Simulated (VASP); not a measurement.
A run of VASP 6.6.1 is set up as follows.

The input INCAR:

```
  PREC = Accurate
  ENCUT = 520
  EDIFF = 1E-6
  ISMEAR = 0
  SIGMA = 0.1
  LREAL = Auto
  LASPH = T
  NELM = 100
  ALGO = Normal
  ISIF = 2
  LWAVE = F
  LCHARG = F
  LDIPOL = T
  IDIPOL = 3
  DIPOL = 0.5 0.5 0.526
  NBANDS = 108
  LUSENCCL = F
```

KPOINTS

```
regular mesh
0
Gamma
  6 6 1
```

File POSCAR:

```
Cu16CO
1.0
    5.1123820280      0.0000000000      0.0000000000
    2.5561910140      4.4274527101      0.0000000000
    0.0000000000      0.0000000000     24.2613636694
Cu C O
16 1 1
Direct
    0.0000000000      0.0000000000      0.3709601868
    0.5000000000      0.0000000000      0.3709601868
    0.0000000000      0.5000000000      0.3709601868
    0.5000000000      0.5000000000      0.3709601868
    0.1666666667      0.1666666667      0.4569867289
    0.6666666667      0.1666666667      0.4569867289
    0.1666666667      0.6666666667      0.4569867289
    0.6666666667      0.6666666667      0.4569867289
   -0.1646411654      0.3292823307      0.5427772648
    0.3333333333      0.3333333333      0.5418487434
   -0.1646411654      0.8353588346      0.5427772648
    0.3292823307      0.8353588346      0.5427772648
    0.0000000000      0.0000000000      0.6330503175
    0.4996245850      0.0007508300      0.6261362429
    0.0007508300      0.4996245850      0.6261362429
    0.4996245850      0.4996245850      0.6261362429
    0.0000000000      0.0000000000      0.7093439130
    0.0000000000      0.0000000000      0.7567065818
```

Potentials or basis: VASP PAW LDA potentials, release 64 (Cu, C, O).

Run with:

```console
$ cat potpaw_LDA.64/Cu/POTCAR potpaw_LDA.64/C/POTCAR potpaw_LDA.64/O/POTCAR > POTCAR
$ mpirun -np 1 vasp_std > vasp.out
```

What does it give for the band gap on the k mesh?

Zero (bands 93 and 94 overlap by 0.69 eV).

Predict the largest force.

0.534 eV/Å.

Forces in eV/Å, atoms in the order of the input:
```
Cu   0.000  0.000  0.534
Cu   0.000  0.023  0.475
Cu   0.020 -0.011  0.475
Cu  -0.020 -0.011  0.475
Cu   0.010  0.006 -0.035
Cu  -0.010  0.006 -0.035
Cu   0.000 -0.012 -0.035
Cu   0.000  0.000  0.105
Cu   0.000 -0.014  0.002
Cu   0.000  0.000  0.020
Cu   0.012  0.007  0.002
Cu  -0.012  0.007  0.002
Cu   0.000  0.000  0.017
Cu   0.000  0.003 -0.443
Cu   0.003 -0.002 -0.443
Cu  -0.003 -0.002 -0.443
C    0.000  0.000 -0.520
O    0.000  0.000 -0.156
```

With open d or f shells a metallic result of LDA can be an artefact of self-interaction; +U or a hybrid may open a gap.

Cost: the LDA single point behind this (18 atoms in its input) took 4.9 min (wall time) on one NVIDIA H100 GPU, with one MPI rank of Intel Xeon Platinum 8481C (Sapphire Rapids). The host and GPU were shared, so the time is rough.
